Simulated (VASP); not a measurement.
A run of VASP 6.6.1:

POSCAR

```
BeSe
1.0
    0.0000000000      2.5813877121      2.5813877121
    2.5813877121      0.0000000000      2.5813877121
    2.5813877121      2.5813877121      0.0000000000
Be Se
1 1
Direct
    0.0000000000      0.0000000000      0.0000000000
    0.2500000000      0.2500000000      0.2500000000
```

The input INCAR.step1:

```
SYSTEM = BeSe
ALGO     = Normal         ! electronic algorithm
EDIFF    = 1E-5           ! SCF threshold, eV
ENCUT    = 660            ! plane-wave cutoff, eV
GGA      = PE             ! functional
GGA_COMPAT= .False.      
ISMEAR   = 1              ! smearing method
LASPH    = .True.         ! aspherical terms in the spheres
LCHARG   = .False.        ! write CHGCAR
LREAL    = .False.        ! projectors in reciprocal space
LWAVE    = .True.         ! write WAVECAR
NBANDS   = 11             ! bands
NELM     = 120            ! most SCF steps
PREC     = Accurate       ! precision mode
SIGMA    = 0.01           ! smearing width, eV
```

Contents of INCAR.step2:

```
SYSTEM = BeSe
ALGO     = Normal         ! electronic algorithm
EDIFF    = 1E-6           ! SCF threshold, eV
ENCUT    = 660            ! plane-wave cutoff, eV
GGA_COMPAT= .False.      
ISIF     = 2              ! what is computed and relaxed
ISMEAR   = 1              ! smearing method
ISTART   = 1            
LASPH    = .True.         ! aspherical terms in the spheres
LCHARG   = .True.         ! write CHGCAR
LELF     = .True.         ! ELF
LMIXTAU  = .True.       
LREAL    = .False.        ! projectors in reciprocal space
LVHAR    = .True.       
LWAVE    = .False.        ! write WAVECAR
METAGGA  = R2SCAN         ! meta-GGA
NBANDS   = 11             ! bands
NELM     = 120            ! most SCF steps
PREC     = Accurate       ! precision mode
SIGMA    = 0.01           ! smearing width, eV
```

File KPOINTS:

```
k-points
0
Gamma
  6 6 6
  0 0 0
```

Potentials or basis: VASP PAW PBE potentials, release 64 (Be, Se).

Run with:

```sh
$ cat potpaw_PBE.64/Be/POTCAR potpaw_PBE.64/Se/POTCAR > POTCAR
$ cp INCAR.step1 INCAR
$ mpirun -np 1 vasp_std > vasp.out
$ cp INCAR.step2 INCAR
$ mpirun -np 1 vasp_std > vasp.out
```

Hardware: 1 thread of Intel Xeon 8259CL, on a shared host.

Task: Estimate the wall time of this run.

Result: Run time: 62 s on 1 thread of Intel Xeon 8259CL, on a shared host, peak memory 0.18 GiB. Counts: k points 16.
